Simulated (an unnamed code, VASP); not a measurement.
**Al3BSb2: VASP beside the unnamed code**

```
Al B Sb
1.0
     5.76718   -1.90259    0.42948
     5.76718    1.90259    0.42948
    -4.46549    0.00000    5.40861
Al B Sb
3 1 2
Direct
  0.96407 0.96407 0.55221
  0.74012 0.74012 0.61249
  0.23259 0.23259 0.32896
  0.15089 0.15089 0.55716
  0.57653 0.57653 0.96486
  0.33580 0.33580 0.98433
```

Change from the starting cell: species swapped into the Dy2Ga3Co type (Cm, No. 8).

Alike in both runs: functional PBE; k mesh 10 × 10 × 6; occupations gaussian, width 0.1 eV; no spin polarisation.

The unnamed code relaxed the structure, and its values are those at the end. VASP's run is a single point on that final structure, the one shown.

```csv
,VASP,unnamed code
version,VASP 6.6.1,unnamed code
potentials or method,"VASP PAW PBE potentials, release 64 (Al, B, Sb)","scalar-relativistic, plane waves, PAW"
plane-wave cutoff (eV),520,420
valence electrons in the cell,22,42
```

|  | VASP | unnamed code | unnamed code less VASP |
| --- | --- | --- | --- |
| gap on the k mesh at the Fermi level (eV) | none | none | - |
| pressure (GPa) | 0.0 | 0.0 | -0.04 |
| rms of the force components (eV/Å) | 0.014 | 0.003 | -0.0109 |

A gap of «none» marks a metal or a gap that the smearing closes. The functional is the same, so the differences come from potentials, cutoffs and numerics. VASP's potentials hold 22 valence electrons a cell and the unnamed code's 42, so a difference there can come from the potentials and not from the codes.

Spin-orbit coupling is off throughout.

How long it took:

|  | VASP | unnamed code |
| --- | --- | --- |
| wall time | not given | 270 s |
| run on | 1 core | 1 thread |
| processor | Intel Xeon 6975P-C (Granite Rapids) | AMD EPYC 9R45 (Zen 5) |
| launch command | `mpirun -np 1 vasp_std > vasp.out` | `dft run input.yaml --threads 1 --pin off --max-ram 2560MiB --backend cpu --events-out ev --progress --plain --runs-dir out` |

Each run was timed once on a host shared with other jobs, which can slow it. The unnamed code's time covers its whole relaxation, of 16 steps. The unnamed code was a development build.
